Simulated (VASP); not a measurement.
A run of VASP 6.6.1 is set up as follows.

The input INCAR:

```
SYSTEM = NaTa3O3
PREC = Accurate ; ENCUT = 600
EDIFF = 1E-6 ; ISMEAR = 0
SIGMA = 0.2 ; LREAL = .False.
LASPH = .True. ; NELM = 120
ALGO = Normal ; ISIF = 2
LWAVE = .False. ; LCHARG = .False.
GGA = PE ; NBANDS = 38
GGA_COMPAT = .False.
```

KPOINTS

```
regular mesh
0
Gamma
  4 4 4
  0 0 0
```

POSCAR

```
NaTa3O3
1.0
    4.6092127286      0.0000000000      0.0000000000
    0.0000000000      4.6092127286      0.0000000000
    0.0000000000      0.0000000000      4.6092127286
Na Ta O
1 3 3
Direct
    0.0000000000      0.0000000000      0.0000000000
    0.5000000000      0.0000000000      0.0000000000
    0.0000000000      0.5000000000      0.0000000000
    0.0000000000      0.0000000000      0.5000000000
    0.5000000000      0.0000000000      0.5000000000
    0.5000000000      0.5000000000      0.0000000000
    0.0000000000      0.5000000000      0.5000000000
```

Potentials or basis: VASP PAW PBE potentials, release 64 (Na_pv, Ta_pv, O).

Command:

```sh
$ cat potpaw_PBE.64/Na_pv/POTCAR potpaw_PBE.64/Ta_pv/POTCAR potpaw_PBE.64/O/POTCAR > POTCAR
$ mpirun -np 1 vasp_std > vasp.out
```

Question: Predict the band gap on the k mesh.

Answer: Zero (bands 29 and 30 overlap by 1.67 eV).

Question: What does it give for the pressure?

Answer: 0.1 GPa.

Caveat: spin-orbit coupling is left out, which moves the levels of the heavy elements.

Cost: the PBE single point behind this (7 atoms in its input) took 60 s (wall time) on one MPI rank of Intel Xeon (Emerald Rapids). The host was shared with other jobs, which can slow a run.
